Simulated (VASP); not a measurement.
# B15P16 (a cell with a defect) in VASP: settings compared

The runs below take B15P16 (a cell with a defect) through single point, with PBE, r2SCAN.

Everything below comes from runs of VASP 6.6.1. Logs are shortened: lines on timing, memory, paths and dates and some standing lists are left out, and cuts for length are marked.

## 1. The cell of the first run

The cell holds a defect, 31 atoms: a = 7.878 Å, b = 7.878 Å, c = 7.878 Å, α = 109.47°, β = 109.47°, γ = 109.47°.

## 2. Single point, PBE

INCAR

```
PREC = Accurate
ENCUT = 420
EDIFF = 1E-6
ISMEAR = -1
SIGMA = 0.01
LREAL = Auto
LASPH = T
NELM = 120
ALGO = Normal
ISIF = 2
LWAVE = F
LCHARG = F
GGA = PE
NBANDS = 84
NELECT = 126.0
GGA_COMPAT = F
```

KPOINTS

```
regular mesh
0
Gamma
  1 1 1
```

POSCAR

```
B15P16
1.0
   -4.5480984036      4.5480984036     -4.5480984036
    4.5480984036      4.5480984036      4.5480984036
    4.5480984036     -4.5480984036     -4.5480984036
B P
15 16
Direct
   -0.0028319339     -0.0070083658     -0.0025806922
    0.0036575619      0.2533175300      0.7549133773
   -0.0048832160      0.5013586345      0.5037872554
    0.0027616851      0.7494160196      0.2519420326
    0.2504051533      0.0013626169      0.7506347077
    0.2490785545      0.2524073698      0.4973771305
    0.2517030726      0.7494331078      0.0029294473
    0.5056316312      0.0097609082      0.5058559050
    0.4971115011      0.2524064930      0.2493212361
    0.5035569423      0.5013661524     -0.0045684166
    0.4980680171      0.7503291259      0.7463654254
    0.7504043877      0.0013562997      0.2506143491
    0.7546472804      0.2533362001      0.0039053259
    0.7504170214      0.5013956460      0.7506639995
    0.7461693398      0.7504183516      0.4983472028
   -0.0014013542     -0.0000925398      0.7495500905
    0.0007493051      0.2521052185      0.5024555164
    0.0035540544      0.5013008781      0.2609250800
   -0.0003049739      0.7469469787     -0.0000995670
    0.2507930685      0.0028155126      0.5002683577
    0.2400670118      0.2442284879      0.2402929576
    0.2607064832      0.5013505457      0.0038345186
    0.2499976585      0.7506142295      0.7516687041
    0.5000714323      0.0028356941      0.2510303703
    0.5021893270      0.2521030008      0.0009690645
    0.5011279735      0.5013693759      0.7469397470
    0.4972349009      0.7584858505      0.4974167381
    0.7492689777     -0.0001329096     -0.0012266089
    0.7541211537      0.2558096570      0.7543476879
    0.7466701365      0.5013858939      0.5013740750
    0.7515066584      0.7506144143      0.2502427495
```

Potentials or basis: VASP PAW PBE potentials, release 64 (B, P).

Run with:

```bash
> cat potpaw_PBE.64/B/POTCAR potpaw_PBE.64/P/POTCAR > POTCAR
> mpirun -np 1 vasp_gam > vasp.out
```

OUTCAR:

```text
PREC = Accurate
   ENCUT = 420
   EDIFF = 1E-6
   ISMEAR = -1
   LREAL = Auto
   LASPH = T
   NELM = 120
   ISIF = 2
   GGA = PE
   NELECT = 126.0

 ion  position               nearest neighbor table
   1  0.997  0.993  0.997-  21 1.94  19 1.95  28 1.97  16 1.98
   2  0.004  0.253  0.755-  16 1.97  29 1.97  17 1.98  22 1.98
   3  0.995  0.501  0.504-  18 1.94  30 1.95  23 1.98  17 1.98
   4  0.003  0.749  0.252-  20 1.97  19 1.97  31 1.98  18 1.98
   5  0.250  0.001  0.751-  25 1.98  23 1.98  16 1.98  20 1.98
   6  0.249  0.252  0.497-  17 1.97  26 1.97  20 1.98  21 1.98
[... 9 lines left out ...]
  16  0.999  1.000  0.750-   2 1.97   1 1.98   5 1.98  15 1.98
  17  0.001  0.252  0.502-   6 1.97   3 1.98  12 1.98   2 1.98
  18  0.004  0.501  0.261-   3 1.94  13 1.98   4 1.98
  19  1.000  0.747  1.000-   1 1.95  14 1.95   7 1.97   4 1.97
  20  0.251  0.003  0.500-   4 1.97   8 1.98   5 1.98   6 1.98
  21  0.240  0.244  0.240-   1 1.94   9 1.98   6 1.98
  22  0.261  0.501  0.004-  10 1.94   2 1.98   7 1.98
  23  0.250  0.751  0.752-  11 1.97   3 1.98   5 1.98   7 1.98
  24  0.500  0.003  0.251-   7 1.97   8 1.98  12 1.98   9 1.98
  25  0.502  0.252  0.001-   9 1.97  10 1.98   5 1.98  13 1.98
  26  0.501  0.501  0.747-  10 1.95  14 1.95  11 1.97   6 1.97
  27  0.497  0.758  0.497-   8 1.94  15 1.98  11 1.98
  28  0.749  1.000  0.999-  13 1.97   1 1.97  12 1.98  11 1.98
  29  0.754  0.256  0.754-   8 1.95  14 1.95   2 1.97  13 1.97
  30  0.747  0.501  0.501-   3 1.95  14 1.95   9 1.97  15 1.97
  31  0.752  0.751  0.250-  15 1.97  10 1.98  12 1.98   4 1.98

  LATTYP: Found a body centered cubic cell.
 ALAT       =     9.0961968072

  Lattice vectors:

 A1 = (  -4.5480984036,   4.5480984036,  -4.5480984036)
 A2 = (   4.5480984036,   4.5480984036,   4.5480984036)
 A3 = (   4.5480984036,  -4.5480984036,  -4.5480984036)

Analysis of symmetry for initial positions (statically):
=====================================================================
 Subroutine PRICEL returns:
 Original cell was already a primitive cell.

 Routine SETGRP: Setting up the symmetry group for a
 body centered cubic supercell.

 Subroutine GETGRP returns: Found  1 space group operations
 (whereof  1 operations were pure point group operations)
 out of a pool of 48 trial point group operations.

The static configuration has the point symmetry C_1 .

Analysis of symmetry for dynamics (positions and initial velocities):
=====================================================================
 Subroutine PRICEL returns:
 Original cell was already a primitive cell.

 Routine SETGRP: Setting up the symmetry group for a
 body centered cubic supercell.

 Subroutine GETGRP returns: Found  1 space group operations
 (whereof  1 operations were pure point group operations)
 out of a pool of 48 trial point group operations.

The dynamic configuration has the point symmetry C_1 .

 Subroutine INISYM returns: Found  1 space group operations
 (whereof  1 operations are pure point group operations),
 and found     1 'primitive' translations

----------------------------------------------------------------------------------------

                                     Primitive cell

  volume of cell :     376.3133

  direct lattice vectors                    reciprocal lattice vectors
    -4.548098404  4.548098404 -4.548098404     0.000000000  0.109936056 -0.109936056
     4.548098404  4.548098404  4.548098404     0.109936056  0.109936056  0.000000000
     4.548098404 -4.548098404 -4.548098404     0.109936056  0.000000000 -0.109936056

  length of vectors
     7.877537513  7.877537513  7.877537513     0.155473061  0.155473061  0.155473061

  position of ions in fractional coordinates (direct lattice)
     0.997168066  0.992991634  0.997419308
     0.003657562  0.253317530  0.754913377
     0.995116784  0.501358635  0.503787255
     0.002761685  0.749416020  0.251942033
     0.250405153  0.001362617  0.750634708
     0.249078555  0.252407370  0.497377130
[... 23 lines left out ...]
     0.746670137  0.501385894  0.501374075
     0.751506658  0.750614414  0.250242750

  ion indices of the primitive-cell ions
   primitive index   ion index
                 1           1
                 2           2
                 3           3
                 4           4
                 5           5
                 6           6
[... 23 lines left out ...]
                30          30
                31          31

----------------------------------------------------------------------------------------

 KPOINTS: regular mesh

Automatic generation of k-mesh.
 Grid dimensions read from file:
 generate k-points for:    1    1    1

 Generating k-lattice:

  Cartesian coordinates                     Fractional coordinates (reciprocal lattice)
     0.000000000  0.109936056 -0.109936056     1.000000000  0.000000000  0.000000000
     0.109936056  0.109936056  0.000000000     0.000000000  1.000000000  0.000000000
     0.109936056  0.000000000 -0.109936056     0.000000000  0.000000000  1.000000000

  Length of vectors
     0.155473061  0.155473061  0.155473061

  Shift w.r.t. Gamma in fractional coordinates (k-lattice)
     0.000000000  0.000000000  0.000000000

 Subroutine IBZKPT returns following result:
 ===========================================

 Found      1 irreducible k-points:

 Following reciprocal coordinates:
            Coordinates               Weight
  0.000000  0.000000  0.000000      1.000000
   k-points           NKPTS =      1   k-points in BZ     NKDIM =      1   number of bands    NBANDS=     84
   number of dos      NEDOS =    301   number of ions     NIONS =     31
   total plane-waves  NPLWV = 157464
   dimension x,y,z NGX =    54 NGY =   54 NGZ =   54
   dimension x,y,z NGXF=   108 NGYF=  108 NGZF=  108
   ions per type =              15  16
   NGX,Y,Z   is equivalent  to a cutoff of  11.40, 11.40, 11.40 a.u.
   NGXF,Y,Z  is equivalent  to a cutoff of  22.79, 22.79, 22.79 a.u.
 SYSTEM =  unknown system
   PREC   = accura    normal or accurate (medium, high low for compatibility)
   ISTART =      0    job   : 0-new  1-cont  2-samecut
   ICHARG =      2    charge: 1-file 2-atom 10-const
   ISPIN  =      1    spin polarized calculation?
   LNONCOLLINEAR =      F non collinear calculations
   LSORBIT =      F    spin-orbit coupling
   LASPH  =      T    aspherical Exc in radial PAW
   ENCUT  =  420.0 eV  30.87 Ry    5.56 a.u.  13.16 13.16 13.16*2*pi/ulx,y,z
   NELM   =    120;   NELMIN=  2; NELMDL= -5     # of ELM steps
   EDIFF  = 0.1E-05   stopping-criterion for ELM
   LREAL  =      T    real-space projection
   EDIFFG = 0.1E-04   stopping-criterion for IOM
   NSW    =      0    number of steps for IOM
   IBRION =     -1    ionic relax: 0-MD 1-quasi-New 2-CG
   NFREE  =      0    steps in history (QN), initial steepest desc. (CG)
   ISIF   =      2    stress and relaxation
   ISYM   =      2    0-nonsym 1-usesym 2-fastsym
   POTIM  = 0.5000    time-step for ionic-motion
   TEBEG  =    0.0;   TEEND  =   0.0 temperature during run
   PSTRESS=    0.0 pullay stress
   NELECT =     126.0000    total number of electrons
   NUPDOWN=      -1.0000    fix difference up-down
   EMIN   =  10.00;   EMAX   =-10.00  energy-range for DOS
   EFERMI =   0.00;   METHOD = LEGACY
   ISMEAR =    -1;   SIGMA  =   0.01  broadening in eV -4-tet -1-fermi 0-gaus
   EFERMI_NEDOS =   21; number of points for ismear=-14 and -15
   IALGO  =     38    algorithm
   IMIX   =      4    mixing-type and parameters
     AMIX     =   0.40;   BMIX     =  1.00
     AMIX_MAG =   1.60;   BMIX_MAG =  1.00
  volume/ion in A,a.u.               =      12.14        81.92
  Fermi-wavevector in a.u.,A,eV,Ry     =   1.136794  2.148229 17.582822  1.292301
  Thomas-Fermi vector in A             =   2.273499
   LORBIT       =      0    0 simple, 1 ext, 2 COOP (PROOUT), +10 PAW based schemes
   GGA     = PE    functional components
   LHFCALC =     F    Hartree Fock is set to
   AEXX    =    0.0000 exact exchange contribution
   IVDW    =     0    specifies the selected vdW correction
   LEPSILON=     F    determine dielectric tensor
   LRPA    =     F    only Hartree local field effects (RPA)
 non-spin polarized calculation
  energy-cutoff  :      420.00
  volume of cell :      376.31
 maximum number of plane-waves:      3698
 NGX is ok and might be reduce to    54
   NGX = 27   NGY = 27   NGZ = 27

 number of electron     125.9999992 magnetization

 Free energy of the ion-electron system (eV)
  ---------------------------------------------------
  ext. energy  EPLUGINS =         0.00000000
  ---------------------------------------------------
  free energy    TOTEN  =      -184.30452881 eV

  energy without entropy =     -184.30444185  energy(sigma->0) =     -184.30448533

 E-fermi :   8.1164     XC(G=0): -10.8008

 val. band max:        8.0258289291   @ k =   0.0000   0.0000   0.0000
 cond. band min:       8.2004620139   @ k =   0.0000   0.0000   0.0000
 fundamental gap:      0.1746330848
 Fermi energy:         8.1163757151

 k-point     1 :       0.0000    0.0000    0.0000
  band No.  band energies     occupation
      1      -8.1927      2.00000
      2      -5.5919      2.00000
      3      -5.5576      2.00000
      4      -5.5568      2.00000
      5      -5.5563      2.00000
      6      -5.5561      2.00000
[... 67 lines left out ...]
     74      10.8798      0.00000
     75      10.9255      0.00000
 [bands above 75 left out]

------------------------ aborting loop because EDIFF is reached ----------------------------------------

  FORCE on cell =-STRESS in cart. coord.  units (eV):
  Direction    XX          YY          ZZ          XY          YZ          ZX
  --------------------------------------------------------------------------------------
  -------------------------------------------------------------------------------------
  Total       19.5345823     19.5501141      6.0457186     -0.0072214     -0.0444744     -0.0078794
  in kB       83.1697051     83.2358328     25.7400249     -0.0307457     -0.1893526     -0.0335470
  external PRESSURE =      64.0485209 kB  Pullay stress =       0.0000000 kB

 VOLUME and BASIS-vectors are now :
 -----------------------------------------------------------------------------
  energy-cutoff  :      420.00
  volume of cell :      376.31
      direct lattice vectors                 reciprocal lattice vectors
    -4.548098404  4.548098404 -4.548098404     0.000000000  0.109936056 -0.109936056
     4.548098404  4.548098404  4.548098404     0.109936056  0.109936056  0.000000000
     4.548098404 -4.548098404 -4.548098404     0.109936056  0.000000000 -0.109936056

 POSITION                                       TOTAL-FORCE (eV/Angst)
 -----------------------------------------------------------------------------------
      4.51737      4.51508     -4.55536        -0.135781     -0.135641     -0.018101
      4.56890     -2.26467     -2.29794         0.022764     -0.096455     -0.138259
      0.04561      4.51484     -4.53693         0.135462     -0.135099      0.009579
      4.54171      2.27512      2.25000        -0.023903      0.096612     -0.135539
      2.28129     -2.26890     -4.54663         0.001886      0.001197      0.001119
      2.27726      0.01869     -2.24698         0.094886      0.024390      0.135778
[... 23 lines left out ...]
      1.16472      3.39598     -3.39588         0.082304     -0.080780      0.080052
      1.13407      5.69367     -1.14219         0.081875     -0.051293      0.019448
 -----------------------------------------------------------------------------------
    total drift:                                0.004205      0.002488     -0.001311

  FREE ENERGIE OF THE ION-ELECTRON SYSTEM (eV)
  ---------------------------------------------------
  free  energy   TOTEN  =      -184.3045288140 eV

  energy  without entropy=     -184.3044418462  energy(sigma->0) =     -184.30448533
```

Wall time 2.1 min (1 thread of Intel Xeon 8481C, shared host); peak memory 0.36 GiB.

Results:

- Free energy: -184.3045 eV
- Largest force: 0.243 eV/Å

Forces in eV/Å, atoms in the order of the input:
```
B   -0.136 -0.136 -0.018
B    0.023 -0.096 -0.138
B    0.135 -0.135  0.010
B   -0.024  0.097 -0.136
B    0.002  0.001  0.001
B    0.095  0.024  0.136
B    0.098 -0.024 -0.142
B    0.139  0.137 -0.013
B    0.021  0.098  0.135
B   -0.136  0.137  0.013
B   -0.024 -0.095  0.140
B    0.001  0.001 -0.002
B   -0.102  0.021 -0.136
B   -0.002 -0.001  0.000
B   -0.102 -0.024  0.136
P    0.052  0.082 -0.018
P   -0.081  0.053  0.022
P   -0.157  0.159  0.089
P   -0.078 -0.081 -0.077
P   -0.050 -0.079 -0.017
P    0.158  0.156 -0.088
P    0.159 -0.158  0.092
P   -0.053  0.079  0.017
P   -0.082 -0.053 -0.015
P    0.051 -0.081  0.017
P   -0.081  0.080  0.078
P   -0.157 -0.159 -0.090
P    0.084  0.052 -0.018
P    0.082  0.078 -0.077
P    0.082 -0.081  0.080
P    0.082 -0.051  0.019
```

Caveat: the k points lie up to 0.98 Å⁻¹ apart, too coarse for converged energies, forces and pressures; the cell carries a net charge on a neutralising background, which shifts energy and pressure; the cell is charged against a uniform background, so pressure and absolute levels hang on convention.

(Part 1 of 2 ends here.)
